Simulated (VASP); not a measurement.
A run of VASP 6.6.1 is set up as follows.

File POSCAR:

```
Ni
1.0
    0.0000000000      1.7756500000      1.7756500000
    1.7756500000      0.0000000000      1.7756500000
    1.7756500000      1.7756500000      0.0000000000
Ni
1
Direct
    0.0000000000      0.0000000000      0.0000000000
```

Contents of INCAR.step1:

```
SYSTEM = Ni
PREC     = Accurate       ! precision mode
ENCUT    = 520            ! plane-wave cutoff, eV
ISMEAR   = -1             ! smearing method
SIGMA    = 0.1            ! smearing width, eV
LREAL    = .False.        ! projectors in reciprocal space
LASPH    = .True.         ! aspherical terms in the spheres
NELM     = 80             ! most SCF steps
NBANDS   = 11             ! bands
GGA      = PE             ! functional
ALGO     = Normal         ! electronic algorithm
EDIFF    = 1E-4           ! SCF threshold, eV
LWAVE    = .True.         ! write WAVECAR
LCHARG   = .False.        ! write CHGCAR
```

INCAR.step2

```
SYSTEM = Ni
PREC     = Accurate       ! precision mode
ENCUT    = 520            ! plane-wave cutoff, eV
EDIFF    = 1E-6           ! SCF threshold, eV
ISMEAR   = -1             ! smearing method
SIGMA    = 0.1            ! smearing width, eV
LREAL    = .False.        ! projectors in reciprocal space
LASPH    = .True.         ! aspherical terms in the spheres
NELM     = 80             ! most SCF steps
ALGO     = Normal         ! electronic algorithm
ISIF     = 2              ! what is computed and relaxed
LWAVE    = .False.        ! write WAVECAR
LCHARG   = .False.        ! write CHGCAR
METAGGA  = R2SCAN         ! meta-GGA
LMIXTAU  = .True.       
NBANDS   = 11             ! bands
ISTART   = 1
```

The input KPOINTS:

```
regular mesh
0
Gamma
  13 13 13
  0 0 0
```

Potentials or basis: VASP PAW PBE potentials, release 64 (Ni).

Launch:

```console
$ cat potpaw_PBE.64/Ni/POTCAR > POTCAR
$ cp INCAR.step1 INCAR
$ mpirun -np 1 vasp_std > vasp.out
$ cp INCAR.step2 INCAR
$ mpirun -np 1 vasp_std > vasp.out
```

Problem. Predict the band gap on the k mesh.

Solution. Zero (band 5 reaches 8.72 eV, above the bottom of band 6 at 7.73 eV).

Problem. Estimate the pressure.

Solution. -13.2 GPa.

Caveat: the PAW data sets were made with another functional, which shifts forces and pressure a little; the run has no spin polarisation. Spin polarisation is off, so any magnetic state and its effect on volume and gap are missing.

Time and hardware: the r2SCAN single point behind this needed 20 s (wall time) on one MPI rank of Intel Xeon 6975P-C (Granite Rapids). The host was shared with other jobs.
